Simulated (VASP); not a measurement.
A run of VASP 6.6.1:

The input INCAR:

```
SYSTEM = CsLi2
PREC = Accurate ; ENCUT = 600
EDIFF = 1E-7 ; ISMEAR = 0
SIGMA = 0.1 ; LREAL = .FALSE.
LASPH = .TRUE. ; NELM = 80
ALGO = Fast ; ISIF = 3
LWAVE = .FALSE. ; LCHARG = .FALSE.
GGA = PE ; IBRION = 2
NSW = 100 ; EDIFFG = -0.01
```

File KPOINTS:

```
regular mesh
0
G
  6 6 6
  0 0 0
```

POSCAR

```
CsLi2
1.0
    8.6281830781      0.0000000000      0.0000000000
    0.0000000000      8.6281830781      0.0000000000
    0.0000000000      0.0000000000      8.6281830781
Cs Li
2 4
Direct
    0.0000000000      0.0000000000      0.0000000000
    0.5000000000      0.5000000000      0.5000000000
    0.2500000000      0.2500000000      0.2500000000
    0.2500000000      0.7500000000      0.7500000000
    0.7500000000      0.7500000000      0.2500000000
    0.7500000000      0.2500000000      0.7500000000
```

Potentials or basis: VASP PAW PBE potentials, release 64 (Cs_sv, Li_sv).

The run is started by

```sh
$ cat potpaw_PBE.64/Cs_sv/POTCAR potpaw_PBE.64/Li_sv/POTCAR > POTCAR
$ mpirun -np 1 vasp_std > vasp.out
```

Hardware: 1 thread of AMD EPYC 9R45 96-Core Processor (Zen 5), with other jobs on the host.

Question: How long does it take, and how much memory?

Answer: Run time: 12 min on 1 thread of AMD EPYC 9R45 96-Core Processor (Zen 5), with other jobs on the host, peak memory 0.9 GiB. Counts: scf iterations 63, k points 20, ion steps 3.
